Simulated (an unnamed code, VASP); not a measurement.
# One calculation of Mn2Al2Cu, two programs

INCAR

```
SYSTEM = Mn2Al2Cu
  PREC = Accurate
  ENCUT = 600
  EDIFF = 1E-6
  ISMEAR = 0
  SIGMA = 0.1
  LREAL = .False.
  LASPH = .True.
  NELM = 150
  ALGO = Fast
  ISIF = 3
  LWAVE = .False.
  LCHARG = .False.
  ISPIN = 2
  MAGMOM = 4 4 0 0 0
  LORBIT = 11
  LMAXMIX = 4
  GGA = PE
  IBRION = 2
  NSW = 90
  EDIFFG = -0.04
```

Contents of KPOINTS:

```
Automatic mesh
0
Gamma
  6 6 4
  0 0 0
```

File POSCAR:

```
Mn2Al2Cu
1.0
    3.5856413500      0.0000000000      0.0000000000
   -1.7928206800      3.1052565000      0.0000000000
    0.0000000000      0.0000000000      6.0938269200
Mn Al Cu
2 2 1
Direct
    0.0000000000      0.0000000000      0.0000000000
    0.3333333300      0.6666666700      0.5000000000
    0.6666666700      0.3333333300      0.7368431900
    0.6666666700      0.3333333300      0.2631568100
    0.3333333300      0.6666666700      0.0000000000
```

Input for the unnamed code:

```yaml
crystal:
  lattice:
    - [3.58564135, 0.0, 0.0]
    - [-1.79282068, 3.1052565, 0.0]
    - [0.0, 0.0, 6.09382692]
  atoms:
    - { symbol: Mn, position: [0.0, 0.0, 0.0], spin: 4.0 }
    - { symbol: Mn, position: [0.33333333, 0.66666667, 0.5], spin: 4.0 }
    - { symbol: Al, position: [0.66666667, 0.33333333, 0.73684319] }
    - { symbol: Al, position: [0.66666667, 0.33333333, 0.26315681] }
    - { symbol: Cu, position: [0.33333333, 0.66666667, 0.0] }
basis:
  ecutwfc: 420
kpoints:
  mp_grid: { grid: [6, 6, 4] }
hamiltonian:
  xc: pbe
scf:
  occupations: { method: gaussian, width: 0.1 }
  lower_state_search: "off"
output:
  forces: true
  stress: true
  eigenvalues: true
  populations: true
magnetization:
  spin_polarized: true
relax:
  adjacent_minimum: "off"
  f_tol: 0.04
  max_steps: 70
  cell: { stress_tol: 0.4 }
```

Alike in both runs: task relaxation of cell and atoms; functional PBE; k mesh 6 × 6 × 4; occupations gaussian, width 0.1 eV; collinear spin.

```csv
,VASP,unnamed code
version,VASP 6.6.1,unnamed code
potentials or method,"VASP PAW PBE potentials, release 64 (Mn_pv, Al, Cu)","scalar-relativistic, plane waves, PAW"
plane-wave cutoff (eV),600,420
valence electrons in the cell,43,55
```

VASP gave:

```
gap on the k mesh at the Fermi level, each at its own relaxed structure (eV)  : none
net moment per atom (μB)                                                      : 1.37
size of the moment on the site where the two differ most (μB)                 : 3.39
relaxed volume (Å³/atom)                                                      : 15.54
relaxed length of the cell vector where the two differ most in proportion (Å) : 5.229
```

Q: Estimate the unnamed code's values.

A: gap on the k mesh at the Fermi level, each at its own relaxed structure (eV): none; net moment per atom (μB): 1.37; size of the moment on the site where the two differ most (μB): 3.24; relaxed volume (Å³/atom): 15.53; relaxed length of the cell vector where the two differ most in proportion (Å): 5.225.

Site moments also hang on the region over which each program counts them. A gap of «none» marks a metal or a gap that the smearing closes. VASP's potentials hold 43 valence electrons a cell and the unnamed code's 55, so a difference there can come from the potentials and not from the codes.

Cost of the runs:

- unnamed code: 153 s of wall time on 1 thread of an Arm Neoverse V2, started by `dft run input.yaml --threads 1 --pin off --max-ram 2560MiB --backend cpu --events-out ev --progress --plain --runs-dir out`.

Each time is that of a single run on a host shared with other jobs, which can slow it. The unnamed code's time covers its whole relaxation, of 10 steps. The unnamed code was a development build. These times show the scale of the cost.
